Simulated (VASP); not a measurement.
Runs of VASP 6.6.1 on Mg3Sb2. The structure is that of space group P-3m1 (No. 164), or close to it. The cells are those of the table. 

```csv
level,cell,gap on the mesh (eV),pressure (GPa),largest force (eV/Å)
PBE,"a = 4.672, b = 4.672, c = 7.386 Å, angles 90.0, 90.0, 120.0°, 5 atoms",0.26,(b),(c)
PBEsol,"a = 4.642, b = 4.642, c = 7.339 Å, angles 90.0, 90.0, 120.0°, 5 atoms",0.29,(d),0.34
PBEsol,"a = 4.488, b = 4.488, c = 7.096 Å, angles 90.0, 90.0, 120.0°, 5 atoms",(a),2.8,0.71
PBE,"a = 4.612, b = 4.612, c = 7.292 Å, angles 90.0, 90.0, 120.0°, 5 atoms",0.32,0.0,0.43
PBE,"a = 4.582, b = 4.582, c = 7.244 Å, angles 90.0, 90.0, 120.0°, 5 atoms",0.34,1.0,0.50
```

Alike in all rows: task single point; potentials or basis VASP PAW PBE potentials, release 64 (Sb, Mg); no spin polarisation; k mesh 7 × 7 × 4; cutoff (eV) 600; smearing fermi-dirac 0.05 eV.

Q: Estimate the missing entries.

A: (a) 0.37; (b) -1.5; (c) 0.30; (d) -2.0.

Caveats: spin-orbit coupling is left out, which moves the levels of the heavy elements; the PAW data sets were made with another functional, which shifts forces and pressure a little (some runs).

A k mesh can miss the band edges, and the runs leave out spin-orbit coupling on Sb.

Wall-clock times with 5 atoms in the input: PBE single point (3 runs), 46 to 51 s each on one MPI rank of Intel Xeon 6975P-C (Granite Rapids); PBEsol single point (2 runs), 57 to 65 s each on one MPI rank of Intel Xeon Platinum 8175M (Skylake/Cascade Lake). Launch command: `mpirun -np 1 vasp_std > vasp.out`. This isn't a like-for-like benchmark. The hosts were shared, so the times are rough.
